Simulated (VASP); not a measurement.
# ZrSi3 in VASP: further runs

Aim: see how the results for ZrSi3 move with the level of theory and the settings. Levels: r2SCAN, PBE. Tasks: single point.

Everything below comes from runs of VASP 6.6.1. Logs are shortened: lines on timing, memory, paths and dates and some standing lists are left out, and cuts for length are marked.

## Step 1: The cell of the first run

Symmetry: Pm-3m, No. 221, cubic system. Conventional cell: a = 3.990 Å, b = 3.990 Å, c = 3.990 Å, α = 90.00°, β = 90.00°, γ = 90.00°. Zr (site symmetry m-3m) has 12 Si at 2.82 Å within 3.7 Å. Within 3.7 Å of Si (site symmetry 4/mmm) lie 4 Zr at 2.82 Å and 8 Si at 2.82 Å.

## Step 2: Single point, r2SCAN

File POSCAR:

```
ZrSi3
1.0
    3.9899433751      0.0000000000      0.0000000000
    0.0000000000      3.9899433751      0.0000000000
    0.0000000000      0.0000000000      3.9899433751
Zr Si
1 3
Direct
    0.0000000000      0.0000000000      0.0000000000
    0.0000000000      0.5000000000      0.5000000000
    0.5000000000      0.5000000000      0.0000000000
    0.5000000000      0.0000000000      0.5000000000
```

File INCAR.step1:

```
SYSTEM = ZrSi3
ALGO = Normal
EDIFF = 1E-4
ENCUT = 520
GGA = PE
ISMEAR = 0
LASPH = .TRUE.
LCHARG = .FALSE.
LREAL = .FALSE.
LWAVE = .TRUE.
NBANDS = 20
NELM = 100
PREC = Accurate
SIGMA = 0.05
```

File INCAR.step2:

```
SYSTEM = ZrSi3
ALGO = Normal
EDIFF = 1E-6
ENCUT = 520
ISIF = 2
ISMEAR = 0
ISTART = 1
LASPH = .TRUE.
LCHARG = .TRUE.
LELF = .TRUE.
LMIXTAU = .TRUE.
LREAL = .FALSE.
LVHAR = .TRUE.
LWAVE = .FALSE.
METAGGA = R2SCAN
NBANDS = 20
NELM = 100
PREC = Accurate
SIGMA = 0.05
```

File KPOINTS:

```
k-points
0
G
  8 8 8
  0 0 0
```

Potentials or basis: VASP PAW PBE potentials, release 64 (Zr_sv, Si).

Started as:

```console
$ cat potpaw_PBE.64/Zr_sv/POTCAR potpaw_PBE.64/Si/POTCAR > POTCAR
$ cp INCAR.step1 INCAR
$ mpirun -np 1 vasp_std > vasp.out
$ cp INCAR.step2 INCAR
$ mpirun -np 1 vasp_std > vasp.out
```

OUTCAR:

```text
SYSTEM = ZrSi3
   EDIFF = 1E-6
   ENCUT = 520
   ISIF = 2
   ISMEAR = 0
   ISTART = 1
   LASPH = .TRUE.
   LREAL = .FALSE.
   METAGGA = R2SCAN
   NELM = 100
   PREC = Accurate

 ion  position               nearest neighbor table
   1  0.000  0.000  0.000-   2 2.82   3 2.82   4 2.82   2 2.82   4 2.82   2 2.82   3 2.82   2 2.82
                             3 2.82   4 2.82   4 2.82   3 2.82
   2  0.000  0.500  0.500-   1 2.82   3 2.82   4 2.82   1 2.82   3 2.82   1 2.82   4 2.82   1 2.82
                             3 2.82   4 2.82   3 2.82   4 2.82
   3  0.500  0.500  0.000-   1 2.82   2 2.82   4 2.82   2 2.82   4 2.82   1 2.82   4 2.82   4 2.82
                             1 2.82   2 2.82   2 2.82   1 2.82
   4  0.500  0.000  0.500-   1 2.82   2 2.82   3 2.82   1 2.82   3 2.82   2 2.82   3 2.82   3 2.82
                             1 2.82   2 2.82   1 2.82   2 2.82

  LATTYP: Found a simple cubic cell.
 ALAT       =     3.9899433751

  Lattice vectors:

 A1 = (   3.9899433751,   0.0000000000,   0.0000000000)
 A2 = (   0.0000000000,   3.9899433751,   0.0000000000)
 A3 = (   0.0000000000,   0.0000000000,   3.9899433751)

Analysis of symmetry for initial positions (statically):
=====================================================================
 Subroutine PRICEL returns:
 Original cell was already a primitive cell.

 Routine SETGRP: Setting up the symmetry group for a
 simple cubic supercell.

 Subroutine GETGRP returns: Found 48 space group operations
 (whereof 48 operations were pure point group operations)
 out of a pool of 48 trial point group operations.

The static configuration has the point symmetry O_h .

Analysis of symmetry for dynamics (positions and initial velocities):
=====================================================================
 Subroutine PRICEL returns:
 Original cell was already a primitive cell.

 Routine SETGRP: Setting up the symmetry group for a
 simple cubic supercell.

 Subroutine GETGRP returns: Found 48 space group operations
 (whereof 48 operations were pure point group operations)
 out of a pool of 48 trial point group operations.

The dynamic configuration has the point symmetry O_h .

 Subroutine INISYM returns: Found 48 space group operations
 (whereof 48 operations are pure point group operations),
 and found     1 'primitive' translations

----------------------------------------------------------------------------------------

                                     Primitive cell

  volume of cell :      63.5185

  direct lattice vectors                    reciprocal lattice vectors
     3.989943375  0.000000000  0.000000000     0.250630123  0.000000000  0.000000000
     0.000000000  3.989943375  0.000000000     0.000000000  0.250630123  0.000000000
     0.000000000  0.000000000  3.989943375     0.000000000  0.000000000  0.250630123

  length of vectors
     3.989943375  3.989943375  3.989943375     0.250630123  0.250630123  0.250630123

  position of ions in fractional coordinates (direct lattice)
     0.000000000  0.000000000  0.000000000
     0.000000000  0.500000000  0.500000000
     0.500000000  0.500000000  0.000000000
     0.500000000  0.000000000  0.500000000

  ion indices of the primitive-cell ions
   primitive index   ion index
                 1           1
                 2           2
                 3           3
                 4           4

----------------------------------------------------------------------------------------

 KPOINTS: k-points

Automatic generation of k-mesh.
 Grid dimensions read from file:
 generate k-points for:    8    8    8

 Generating k-lattice:

  Cartesian coordinates                     Fractional coordinates (reciprocal lattice)
     0.031328765  0.000000000  0.000000000     0.125000000  0.000000000  0.000000000
     0.000000000  0.031328765  0.000000000     0.000000000  0.125000000  0.000000000
     0.000000000  0.000000000  0.031328765     0.000000000  0.000000000  0.125000000

  Length of vectors
     0.031328765  0.031328765  0.031328765

  Shift w.r.t. Gamma in fractional coordinates (k-lattice)
     0.000000000  0.000000000  0.000000000

 Subroutine IBZKPT returns following result:
 ===========================================

 Found     35 irreducible k-points:

 Following reciprocal coordinates:
            Coordinates               Weight
  0.000000  0.000000  0.000000      1.000000
  0.125000  0.000000  0.000000      6.000000
  0.250000  0.000000  0.000000      6.000000
  0.375000  0.000000  0.000000      6.000000
  0.500000  0.000000  0.000000      3.000000
  0.125000  0.125000  0.000000     12.000000
[... 16 lines left out ...]
  0.375000  0.375000  0.125000     24.000000
  0.500000  0.375000  0.125000     24.000000
 [... further k-points ...]
   k-points           NKPTS =     35   k-points in BZ     NKDIM =     35   number of bands    NBANDS=     20
   number of dos      NEDOS =    301   number of ions     NIONS =      4
   total plane-waves  NPLWV =  27000
   dimension x,y,z NGX =    30 NGY =   30 NGZ =   30
   dimension x,y,z NGXF=    60 NGYF=   60 NGZF=   60
   ions per type =               1   3
   NGX,Y,Z   is equivalent  to a cutoff of  12.50, 12.50, 12.50 a.u.
   NGXF,Y,Z  is equivalent  to a cutoff of  25.00, 25.00, 25.00 a.u.
 SYSTEM =  ZrSi3
   PREC   = accura    normal or accurate (medium, high low for compatibility)
   ISTART =      1    job   : 0-new  1-cont  2-samecut
   ICHARG =      0    charge: 1-file 2-atom 10-const
   ISPIN  =      1    spin polarized calculation?
   LNONCOLLINEAR =      F non collinear calculations
   LSORBIT =      F    spin-orbit coupling
   LASPH  =      T    aspherical Exc in radial PAW
   ENCUT  =  520.0 eV  38.22 Ry    6.18 a.u.   7.42  7.42  7.42*2*pi/ulx,y,z
   NELM   =    100;   NELMIN=  2; NELMDL=  0     # of ELM steps
   EDIFF  = 0.1E-05   stopping-criterion for ELM
   LREAL  =      F    real-space projection
   EDIFFG = 0.1E-04   stopping-criterion for IOM
   NSW    =      0    number of steps for IOM
   IBRION =     -1    ionic relax: 0-MD 1-quasi-New 2-CG
   NFREE  =      0    steps in history (QN), initial steepest desc. (CG)
   ISIF   =      2    stress and relaxation
   ISYM   =      2    0-nonsym 1-usesym 2-fastsym
   POTIM  = 0.5000    time-step for ionic-motion
   TEBEG  =    0.0;   TEEND  =   0.0 temperature during run
   PSTRESS=    0.0 pullay stress
   NELECT =      24.0000    total number of electrons
   NUPDOWN=      -1.0000    fix difference up-down
   EMIN   =  10.00;   EMAX   =-10.00  energy-range for DOS
   EFERMI =   0.00;   METHOD = LEGACY
   ISMEAR =     0;   SIGMA  =   0.05  broadening in eV -4-tet -1-fermi 0-gaus
   EFERMI_NEDOS =   21; number of points for ismear=-14 and -15
   IALGO  =     38    algorithm
   IMIX   =      4    mixing-type and parameters
     AMIX     =   0.40;   BMIX     =  1.00
     AMIX_MAG =   1.60;   BMIX_MAG =  1.00
  volume/ion in A,a.u.               =      15.88       107.16
  Fermi-wavevector in a.u.,A,eV,Ry     =   1.183528  2.236543 19.058203  1.400738
  Thomas-Fermi vector in A             =   2.319761
   LORBIT       =      0    0 simple, 1 ext, 2 COOP (PROOUT), +10 PAW based schemes
   METAGGA = R2SCAN    functional components
   LHFCALC =     F    Hartree Fock is set to
   AEXX    =    0.0000 exact exchange contribution
   IVDW    =     0    specifies the selected vdW correction
   LEPSILON=     F    determine dielectric tensor
   LRPA    =     F    only Hartree local field effects (RPA)
 non-spin polarized calculation
 Gauss-broadening in eV      SIGMA  =   0.05
  energy-cutoff  :      520.00
  volume of cell :       63.52
 maximum number of plane-waves:      1743
 NGX is ok and might be reduce to    30
   NGX = 15   NGY = 15   NGZ = 15

 number of electron      24.0000001 magnetization

 Free energy of the ion-electron system (eV)
  ---------------------------------------------------
  ext. energy  EPLUGINS =         0.00000000
  ---------------------------------------------------
  free energy    TOTEN  =       -49.25714304 eV

  energy without entropy =      -49.25509103  energy(sigma->0) =      -49.25611703

 E-fermi :  10.7507     XC(G=0): -12.1581

 val. band max:       10.7171976311   @ k =   0.2500   0.0000   0.0000
 cond. band min:      10.7572411771   @ k =   0.2500   0.2500   0.2500
 fundamental gap:      0.0400435460
 Fermi energy:        10.7507114642

 k-point     1 :       0.0000    0.0000    0.0000
  band No.  band energies     occupation
      1     -40.4056      2.00000
      2     -17.8174      2.00000
      3     -17.8174      2.00000
      4     -17.8174      2.00000
      5      -3.0673      2.00000
      6       4.5351      2.00000
[... 12 lines left out ...]
     19      13.5097      0.00000
     20      17.3790      0.00000

 k-point     2 :       0.1250    0.0000    0.0000
  band No.  band energies     occupation
      1     -40.4051      2.00000
      2     -17.8327      2.00000
      3     -17.8159      2.00000
      4     -17.8159      2.00000
      5      -2.9009      2.00000
      6       3.6985      2.00000
[... 12 lines left out ...]
     19      15.1084      0.00000
     20      16.3639      0.00000

 k-point     3 :       0.2500    0.0000    0.0000
  band No.  band energies     occupation
      1     -40.4037      2.00000
      2     -17.8694      2.00000
      3     -17.8125      2.00000
      4     -17.8125      2.00000
      5      -2.4147      2.00000
      6       2.2739      2.00000
[... 12 lines left out ...]
     19      15.6979      0.00000
     20      15.6988      0.00000

 k-point     4 :       0.3750    0.0000    0.0000
  band No.  band energies     occupation
      1     -40.4023      2.00000
      2     -17.9057      2.00000
      3     -17.8090      2.00000
      4     -17.8090      2.00000
      5      -1.6546      2.00000
      6       0.8745      2.00000
[... 429 lines left out ...]
 k-point    23 :       0.3750    0.3750    0.1250
  band No.  band energies     occupation
      1     -40.3985      2.00000
      2     -17.8904      2.00000
      3     -17.8882      2.00000
      4     -17.8143      2.00000
      5      -0.4045      2.00000
      6       1.9697      2.00000
[... 12 lines left out ...]
     19      15.8321      0.00000
     20      16.5249      0.00000

 k-point    24 :       0.5000    0.3750    0.1250
  band No.  band energies     occupation
      1     -40.3980      2.00000
      2     -17.9031      2.00000
      3     -17.8869      2.00000
      4     -17.8127      2.00000
      5       0.0411      2.00000
      6       1.3574      2.00000
[... 12 lines left out ...]
     19      16.3815      0.00000
     20      17.2910      0.00000

 [... further k-points ...]

------------------------ aborting loop because EDIFF is reached ----------------------------------------

  FORCE on cell =-STRESS in cart. coord.  units (eV):
  Direction    XX          YY          ZZ          XY          YZ          ZX
  --------------------------------------------------------------------------------------
  -------------------------------------------------------------------------------------
  Total       -0.6105074     -0.6105074     -0.6105074      0.0000000     -0.0000000      0.0000000
  in kB      -15.3993132    -15.3993132    -15.3993132      0.0000000     -0.0000000      0.0000000
  external PRESSURE =     -15.3993132 kB  Pullay stress =       0.0000000 kB

 VOLUME and BASIS-vectors are now :
 -----------------------------------------------------------------------------
  energy-cutoff  :      520.00
  volume of cell :       63.52
      direct lattice vectors                 reciprocal lattice vectors
     3.989943375  0.000000000  0.000000000     0.250630123  0.000000000  0.000000000
     0.000000000  3.989943375  0.000000000     0.000000000  0.250630123  0.000000000
     0.000000000  0.000000000  3.989943375     0.000000000  0.000000000  0.250630123

 POSITION                                       TOTAL-FORCE (eV/Angst)
 -----------------------------------------------------------------------------------
      0.00000      0.00000      0.00000         0.000000      0.000000      0.000000
      0.00000      1.99497      1.99497         0.000000      0.000000      0.000000
      1.99497      1.99497      0.00000         0.000000      0.000000      0.000000
      1.99497      0.00000      1.99497         0.000000      0.000000      0.000000
 -----------------------------------------------------------------------------------
    total drift:                                0.000000     -0.000000     -0.000000

  FREE ENERGIE OF THE ION-ELECTRON SYSTEM (eV)
  ---------------------------------------------------
  free  energy   TOTEN  =       -49.2571430373 eV

  energy  without entropy=      -49.2550910295  energy(sigma->0) =      -49.25611703
```

Run time: 2.2 min. Hardware: 1 thread of Intel Xeon Platinum 8375C at 2.90GHz (Ice Lake), shared host; peak memory 0.19 GiB.

What came out:

| Property | Result |
| --- | --- |
| Free energy | -49.2571 eV |
| Pressure | -1.5 GPa |
| Band gap on the k mesh | zero (bands 12 and 13 overlap by 2.71 eV) |

Caveat: the PAW data sets were made with another functional, which shifts forces and pressure a little.

## Step 3: Single point, PBE (atom 2 (Si) moved 0.08 Å along y)

File INCAR:

```
SYSTEM = ZrSi3
PREC = Accurate
ENCUT = 520
EDIFF = 1E-7
ISMEAR = 0
SIGMA = 0.05
LREAL = .FALSE.
LASPH = .TRUE.
NELM = 60
ALGO = Normal
ISIF = 2
LWAVE = .FALSE.
LCHARG = .FALSE.
GGA = PE
NBANDS = 20
```

File KPOINTS:

```
Automatic mesh
0
G
  8 8 8
  0 0 0
```

POSCAR, as its differences from that of step 2:

```diff
@@ -9,3 +9,3 @@
     0.0000000000      0.0000000000      0.0000000000
-    0.0000000000      0.5000000000      0.5000000000
+    0.0000000000      0.5200504099      0.5000000000
     0.5000000000      0.5000000000      0.0000000000
```

Potentials or basis: VASP PAW PBE potentials, release 64 (Zr_sv, Si).

Started as:

```console
$ cat potpaw_PBE.64/Zr_sv/POTCAR potpaw_PBE.64/Si/POTCAR > POTCAR
$ mpirun -np 1 vasp_std > vasp.out
```

It took 2.8 min on 1 thread of Intel Xeon Platinum 8375C at 2.90GHz (Ice Lake), shared host; peak memory 0.27 GiB.

The run converged. Its results:

```
Free energy            : -25.3162 eV
Pressure               : 0.2 GPa
Largest force          : 0.457 eV/Å
Band gap on the k mesh : zero (bands 12 and 13 overlap by 2.37 eV)
```

Forces on the atoms (eV/Å):
```
Zr   0.000  0.358  0.000
Si   0.000 -0.457  0.000
Si   0.000  0.032  0.000
Si   0.000  0.066  0.000
```

Stress tensor (GPa, compression positive):
```
0.11 0.00 0.00
0.00 0.18 0.00
0.00 0.00 0.35
```

Levels at points of the mesh, in eV from the Fermi level:
```
           k point  band 9  band 10  band 11  band 12  band 13  band 14  band 15  band 16
(0.00, 0.00, 0.00)   -4.03    -4.00    -0.25    -0.24    -0.23     0.54     2.04     2.05
(0.50, 0.00, 0.00)   -3.91    -3.67    -1.00    -0.92    -0.10     0.27     0.49     2.63
(0.00, 0.50, 0.00)   -3.96    -3.59    -0.98    -0.96    -0.11     0.22     0.50     2.62
(0.00, 0.00, 0.50)   -3.88    -3.65    -0.96    -0.96    -0.12     0.22     0.48     2.63
(0.50, 0.50, 0.00)   -3.05    -3.05    -1.08    -0.98     0.75     0.76     1.09     1.30
(0.00, 0.50, 0.50)   -3.08    -3.04    -1.06    -0.99     0.68     0.76     1.17     1.30
(0.50, 0.00, 0.50)   -3.04    -3.03    -1.12    -0.95     0.73     0.76     1.08     1.29
(0.50, 0.50, 0.50)   -4.72    -4.71    -4.71     0.51     1.70     1.71     3.38     3.40
```

Caveat: the cell differs from its parent crystal (atom 2 (Si) moved 0.08 Å along y).
